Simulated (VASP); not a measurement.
# NbTe (P-6m2) in VASP: notebook

NbTe is run at these levels: PBE0, PBE; tasks: single point.

Everything below comes from runs of VASP 6.6.1. Logs are shortened: lines on timing, memory, paths and dates and some standing lists are left out, and cuts for length are marked.

## 1. The cell of the first run

Symmetry: P-6m2, No. 187, hexagonal system. The conventional cell has a = 3.703 Å, b = 3.703 Å, c = 3.694 Å, α = 90.00°, β = 90.00°, γ = 120.00°. Te (site symmetry -6m2) has 6 Nb at 2.83 Å and 8 Te at 3.69 to 3.70 Å within 3.8 Å. Nb (site symmetry -6m2) has 6 Te at 2.83 Å and 8 Nb at 3.69 to 3.70 Å within 3.8 Å.

## 2. Single point, PBE0

Contents of POSCAR:

```
NbTe
1.0
    3.7029743866      0.0000000000      0.0000000000
   -1.8514871933      3.2068698884      0.0000000000
    0.0000000000      0.0000000000      3.6942110000
Te Nb
1 1
Direct
    0.6666666667      0.3333333333      0.0000000000
    0.0000000000      0.0000000000      0.5000000000
```

Contents of INCAR.step1:

```
SYSTEM = NbTe
ALGO = Normal
EDIFF = 1E-5
ENCUT = 520
GGA = PE
ISIF = 2
ISMEAR = -1
LASPH = .TRUE.
LCHARG = .FALSE.
LREAL = .FALSE.
LWAVE = .TRUE.
NBANDS = 16
NELM = 60
PREC = Accurate
SIGMA = 0.05
```

Contents of INCAR.step2:

```
SYSTEM = NbTe
AEXX = 0.25
ALGO = Normal
EDIFF = 1E-7
ENCUT = 520
GGA = PE
ISIF = 2
ISMEAR = -1
ISTART = 1
LASPH = .TRUE.
LCHARG = .FALSE.
LHFCALC = .TRUE.
LREAL = .FALSE.
LWAVE = .FALSE.
NBANDS = 16
NELM = 60
PREC = Accurate
PRECFOCK = Normal
SIGMA = 0.05
```

Contents of KPOINTS:

```
k-points
0
G
  4 4 4
  0 0 0
```

Potentials or basis: VASP PAW PBE potentials, release 64 (Te, Nb_sv).

Started as:

```
$ cat potpaw_PBE.64/Te/POTCAR potpaw_PBE.64/Nb_sv/POTCAR > POTCAR
$ cp INCAR.step1 INCAR
$ mpirun -np 1 vasp_std > vasp.out
$ cp INCAR.step2 INCAR
$ mpirun -np 1 vasp_std > vasp.out
```

OUTCAR:

```text
SYSTEM = NbTe
   AEXX = 0.25
   EDIFF = 1E-7
   ENCUT = 520
   GGA = PE
   ISIF = 2
   ISMEAR = -1
   ISTART = 1
   LASPH = .TRUE.
   LHFCALC = .TRUE.
   LREAL = .FALSE.
   NELM = 60
   PREC = Accurate
   PRECFOCK = Normal

 ion  position               nearest neighbor table
   1  0.667  0.333  0.000-   2 2.83   2 2.83   2 2.83   2 2.83   2 2.83   2 2.83
   2  0.000  0.000  0.500-   1 2.83   1 2.83   1 2.83   1 2.83   1 2.83   1 2.83

  LATTYP: Found a hexagonal cell.
 ALAT       =     3.7029743866
 C/A-ratio  =     0.9976334196

  Lattice vectors:

 A1 = (   3.7029743866,   0.0000000000,   0.0000000000)
 A2 = (  -1.8514871933,   3.2068698884,   0.0000000000)
 A3 = (   0.0000000000,   0.0000000000,   3.6942110000)

Analysis of symmetry for initial positions (statically):
=====================================================================
 Subroutine PRICEL returns:
 Original cell was already a primitive cell.

 Routine SETGRP: Setting up the symmetry group for a
 hexagonal supercell.

 Subroutine GETGRP returns: Found 12 space group operations
 (whereof 12 operations were pure point group operations)
 out of a pool of 24 trial point group operations.

The static configuration has the point symmetry D_3h.

Analysis of symmetry for dynamics (positions and initial velocities):
=====================================================================
 Subroutine PRICEL returns:
 Original cell was already a primitive cell.

 Routine SETGRP: Setting up the symmetry group for a
 hexagonal supercell.

 Subroutine GETGRP returns: Found 12 space group operations
 (whereof 12 operations were pure point group operations)
 out of a pool of 24 trial point group operations.

The dynamic configuration has the point symmetry D_3h.

 Subroutine INISYM returns: Found 12 space group operations
 (whereof 12 operations are pure point group operations),
 and found     1 'primitive' translations

----------------------------------------------------------------------------------------

                                     Primitive cell

  volume of cell :      43.8686

  direct lattice vectors                    reciprocal lattice vectors
     3.702974387  0.000000000  0.000000000     0.270053178  0.155915275  0.000000000
    -1.851487193  3.206869888  0.000000000     0.000000000  0.311830550  0.000000000
     0.000000000  0.000000000  3.694211000     0.000000000  0.000000000  0.270693796

  length of vectors
     3.702974387  3.702974387  3.694211000     0.311830550  0.311830550  0.270693796

  position of ions in fractional coordinates (direct lattice)
     0.666666667  0.333333333  0.000000000
     0.000000000  0.000000000  0.500000000

  ion indices of the primitive-cell ions
   primitive index   ion index
                 1           1
                 2           2

----------------------------------------------------------------------------------------

 KPOINTS: k-points

Automatic generation of k-mesh.
 Grid dimensions read from file:
 generate k-points for:    4    4    4

 Generating k-lattice:

  Cartesian coordinates                     Fractional coordinates (reciprocal lattice)
     0.067513294  0.038978819  0.000000000     0.250000000  0.000000000  0.000000000
     0.000000000  0.077957637  0.000000000     0.000000000  0.250000000  0.000000000
     0.000000000  0.000000000  0.067673449     0.000000000  0.000000000  0.250000000

  Length of vectors
     0.077957637  0.077957637  0.067673449

  Shift w.r.t. Gamma in fractional coordinates (k-lattice)
     0.000000000  0.000000000  0.000000000

 Subroutine IBZKPT returns following result:
 ===========================================

 Found     12 irreducible k-points:

 Following reciprocal coordinates:
            Coordinates               Weight
  0.000000  0.000000  0.000000      1.000000
  0.250000 -0.000000  0.000000      6.000000
  0.500000 -0.000000  0.000000      3.000000
  0.250000  0.250000  0.000000      6.000000
  0.000000  0.000000  0.250000      2.000000
  0.250000 -0.000000  0.250000     12.000000
  0.500000 -0.000000  0.250000      6.000000
  0.250000  0.250000  0.250000     12.000000
  0.000000  0.000000  0.500000      1.000000
  0.250000 -0.000000  0.500000      6.000000
  0.500000 -0.000000  0.500000      3.000000
  0.250000  0.250000  0.500000      6.000000
   k-points           NKPTS =     12   k-points in BZ     NKDIM =     64   number of bands    NBANDS=     16
   number of dos      NEDOS =    301   number of ions     NIONS =      2
   total plane-waves  NPLWV =  21952
   dimension x,y,z NGX =    28 NGY =   28 NGZ =   28
   dimension x,y,z NGXF=    56 NGYF=   56 NGZF=   56
   ions per type =               1   1
   NGX,Y,Z   is equivalent  to a cutoff of  12.57, 12.57, 12.60 a.u.
   NGXF,Y,Z  is equivalent  to a cutoff of  25.14, 25.14, 25.20 a.u.
 SYSTEM =  NbTe
   PREC   = accura    normal or accurate (medium, high low for compatibility)
   ISTART =      1    job   : 0-new  1-cont  2-samecut
   ICHARG =      0    charge: 1-file 2-atom 10-const
   ISPIN  =      1    spin polarized calculation?
   LNONCOLLINEAR =      F non collinear calculations
   LSORBIT =      F    spin-orbit coupling
   LASPH  =      T    aspherical Exc in radial PAW
   ENCUT  =  520.0 eV  38.22 Ry    6.18 a.u.   6.89  6.89  6.87*2*pi/ulx,y,z
   NELM   =     60;   NELMIN=  2; NELMDL=  0     # of ELM steps
   EDIFF  = 0.1E-06   stopping-criterion for ELM
   LREAL  =      F    real-space projection
   EDIFFG = 0.1E-05   stopping-criterion for IOM
   NSW    =      0    number of steps for IOM
   IBRION =     -1    ionic relax: 0-MD 1-quasi-New 2-CG
   NFREE  =      0    steps in history (QN), initial steepest desc. (CG)
   ISIF   =      2    stress and relaxation
   ISYM   =      3    0-nonsym 1-usesym 2-fastsym
   POTIM  = 0.5000    time-step for ionic-motion
   TEBEG  =    0.0;   TEEND  =   0.0 temperature during run
   PSTRESS=    0.0 pullay stress
   NELECT =      19.0000    total number of electrons
   NUPDOWN=      -1.0000    fix difference up-down
   EMIN   =  10.00;   EMAX   =-10.00  energy-range for DOS
   EFERMI =   0.00;   METHOD = LEGACY
   ISMEAR =    -1;   SIGMA  =   0.05  broadening in eV -4-tet -1-fermi 0-gaus
   EFERMI_NEDOS =   21; number of points for ismear=-14 and -15
   IALGO  =     38    algorithm
   IMIX   =      1    mixing-type and parameters
     AMIX     =   0.40;   BMIX     =  1.00
     AMIX_MAG =   1.60;   BMIX_MAG =  1.00
  volume/ion in A,a.u.               =      21.93       148.02
  Fermi-wavevector in a.u.,A,eV,Ry     =   1.238630  2.340671 20.874103  1.534203
  Thomas-Fermi vector in A             =   2.373147
   LORBIT       =      0    0 simple, 1 ext, 2 COOP (PROOUT), +10 PAW based schemes
   GGA     = PE    functional components
   LHFCALC =     T    Hartree Fock is set to
   PRECFOCK=normal    Normal, Fast or Accurate (Low or Medium for compatibility)
   ENCUT4O =  -1.0   cutoff for four orbital integrals eV
   NKREDX  =     1    reduce k-point grid by
   NKREDY  =     1    reduce k-point grid by
   NKREDZ  =     1    reduce k-point grid by
   AEXX    =    0.2500 exact exchange contribution
   HFSCREEN=    0.0000 screening length (either q_TF or 0.3 A-1)
   HFSCREENC=   0.0000 screening length for correlation (either q_TF or 0.3 A-1)
   ENCUTFOCK=  -1.0 apply spherical cutoff to Coloumb kernel
   IVDW    =     0    specifies the selected vdW correction
   LEPSILON=     F    determine dielectric tensor
   LRPA    =     F    only Hartree local field effects (RPA)
 non-spin polarized calculation
  energy-cutoff  :      520.00
  volume of cell :       43.87
 maximum number of plane-waves:      1200
 NGX is ok and might be reduce to    28

 number of electron      18.9999998 magnetization

 Free energy of the ion-electron system (eV)
  ---------------------------------------------------
  ext. energy  EPLUGINS =         0.00000000
  ---------------------------------------------------
  free energy    TOTEN  =       -17.96065377 eV

  energy without entropy =      -17.96061972  energy(sigma->0) =      -17.96063674

 E-fermi :  10.9717     XC(G=0):  -8.8961

 val. band max:       10.5442656536   @ k =   0.5000  -0.0000   0.0000
 cond. band min:      11.4019208394   @ k =   0.2500  -0.0000   0.0000
 fundamental gap:      0.8576551857
 Fermi energy:        10.9716730699

 k-point     1 :       0.0000    0.0000    0.0000
  band No.  band energies     occupation
      1     -49.0548      2.00000
      2     -23.8891      2.00000
      3     -23.6038      2.00000
      4     -23.6038      2.00000
      5      -5.2664      2.00000
      6       6.8413      2.00000
[... 8 lines left out ...]
     15      17.8869      0.00000
     16      18.9874      0.00000

 k-point     2 :       0.2500   -0.0000    0.0000
  band No.  band energies     occupation
      1     -49.0492      2.00000
      2     -23.8733      2.00000
      3     -23.6914      2.00000
      4     -23.6267      2.00000
      5      -4.4806      2.00000
      6       4.4388      2.00000
[... 8 lines left out ...]
     15      18.8607      0.00000
     16      20.4679      0.00000

 k-point     3 :       0.5000   -0.0000    0.0000
  band No.  band energies     occupation
      1     -49.0436      2.00000
      2     -23.8595      2.00000
      3     -23.7776      2.00000
      4     -23.6501      2.00000
      5      -3.3830      2.00000
      6       2.3490      2.00000
[... 8 lines left out ...]
     15      17.6592      0.00000
     16      20.8928      0.00000

 k-point     4 :       0.2500    0.2500    0.0000
  band No.  band energies     occupation
      1     -49.0436      2.00000
      2     -23.8594      2.00000
      3     -23.7464      2.00000
      4     -23.6807      2.00000
      5      -3.4289      2.00000
      6       3.1099      2.00000
[... 8 lines left out ...]
     15      20.3091      0.00000
     16      20.3767      0.00000

 k-point     5 :       0.0000    0.0000    0.2500
  band No.  band energies     occupation
      1     -49.0519      2.00000
      2     -23.9577      2.00000
      3     -23.5971      2.00000
      4     -23.5971      2.00000
      5      -4.6210      2.00000
      6       4.0701      2.00000
[... 8 lines left out ...]
     15      19.5476      0.00000
     16      19.5476      0.00000

 k-point     6 :       0.2500   -0.0000    0.2500
  band No.  band energies     occupation
      1     -49.0461      2.00000
      2     -23.9417      2.00000
      3     -23.6835      2.00000
      4     -23.6194      2.00000
      5      -4.0036      2.00000
      6       4.3170      2.00000
[... 8 lines left out ...]
     15      18.6705      0.00000
     16      20.6116      0.00000

 k-point     7 :       0.5000   -0.0000    0.2500
  band No.  band energies     occupation
      1     -49.0403      2.00000
      2     -23.9248      2.00000
      3     -23.7695      2.00000
      4     -23.6425      2.00000
      5      -3.1875      2.00000
      6       2.8292      2.00000
[... 8 lines left out ...]
     15      18.0624      0.00000
     16      20.5951      0.00000

 k-point     8 :       0.2500    0.2500    0.2500
  band No.  band energies     occupation
      1     -49.0403      2.00000
      2     -23.9251      2.00000
      3     -23.7387      2.00000
      4     -23.6732      2.00000
      5      -3.2132      2.00000
      6       3.6620      2.00000
[... 8 lines left out ...]
     15      18.4297      0.00000
     16      20.1411      0.00000

 k-point     9 :       0.0000    0.0000    0.5000
  band No.  band energies     occupation
      1     -49.0489      2.00000
      2     -24.0277      2.00000
      3     -23.5922      2.00000
      4     -23.5922      2.00000
      5      -3.7425      2.00000
      6       1.9912      2.00000
[... 8 lines left out ...]
     15      17.9926      0.00000
     16      20.6625      0.00000

 k-point    10 :       0.2500   -0.0000    0.5000
  band No.  band energies     occupation
      1     -49.0430      2.00000
      2     -24.0093      2.00000
      3     -23.6758      2.00000
      4     -23.6131      2.00000
      5      -3.4140      2.00000
      6       2.8816      2.00000
[... 8 lines left out ...]
     15      17.9642      0.00000
     16      20.5708      0.00000

 k-point    11 :       0.5000   -0.0000    0.5000
  band No.  band energies     occupation
      1     -49.0369      2.00000
      2     -23.9899      2.00000
      3     -23.7609      2.00000
      4     -23.6342      2.00000
      5      -2.9839      2.00000
      6       3.7701      2.00000
[... 8 lines left out ...]
     15      16.5345      0.00000
     16      17.9552      0.00000

 k-point    12 :       0.2500    0.2500    0.5000
  band No.  band energies     occupation
      1     -49.0370      2.00000
      2     -23.9902      2.00000
      3     -23.7301      2.00000
      4     -23.6648      2.00000
      5      -2.9748      2.00000
      6       3.8019      2.00000
[... 8 lines left out ...]
     15      16.8028      0.00000
     16      18.6734      0.00000

------------------------ aborting loop because EDIFF is reached ----------------------------------------

  FORCE on cell =-STRESS in cart. coord.  units (eV):
  Direction    XX          YY          ZZ          XY          YZ          ZX
  --------------------------------------------------------------------------------------
  -------------------------------------------------------------------------------------
  Total       -1.2598694     -1.2598694     -2.4021775     -0.0000000     -0.0000000      0.0000000
  in kB      -46.0131934    -46.0131934    -87.7327885     -0.0000000     -0.0000000      0.0000000
  external PRESSURE =     -59.9197251 kB  Pullay stress =       0.0000000 kB

 VOLUME and BASIS-vectors are now :
 -----------------------------------------------------------------------------
  energy-cutoff  :      520.00
  volume of cell :       43.87
      direct lattice vectors                 reciprocal lattice vectors
     3.702974387  0.000000000  0.000000000     0.270053178  0.155915275  0.000000000
    -1.851487193  3.206869888  0.000000000     0.000000000  0.311830550  0.000000000
     0.000000000  0.000000000  3.694211000     0.000000000  0.000000000  0.270693796

 POSITION                                       TOTAL-FORCE (eV/Angst)
 -----------------------------------------------------------------------------------
      1.85149      1.06896      0.00000        -0.000000     -0.000000      0.000000
      0.00000      0.00000      1.84711         0.000000      0.000000      0.000000
 -----------------------------------------------------------------------------------
    total drift:                               -0.000001     -0.000000     -0.000000

  FREE ENERGIE OF THE ION-ELECTRON SYSTEM (eV)
  ---------------------------------------------------
  free  energy   TOTEN  =       -17.9606537653 eV

  energy  without entropy=      -17.9606197212  energy(sigma->0) =      -17.96063674
```

Run time: 18 min. Hardware: 1 thread of AMD EPYC 7R13 (Zen 3), shared host; peak memory 0.16 GiB.

Results:

* Free energy: -17.9607 eV
* Pressure: -6.0 GPa
* Band gap on the k mesh: zero (an odd number of electrons rules out a gap without spin polarisation)

Caveat: the k points lie up to 0.49 Å⁻¹ apart, too coarse for converged energies and pressures of a metal; the PAW data sets were made with another functional, which shifts forces and pressure a little; spin-orbit coupling is left out, which moves the levels of the heavy elements; an odd number of electrons without spin polarisation forces a metal; a magnetic or distorted state may lie lower.

(Continued in part 2 of 2.)

The gap in the log of VASP goes by the Fermi energy; the results here count the filled bands.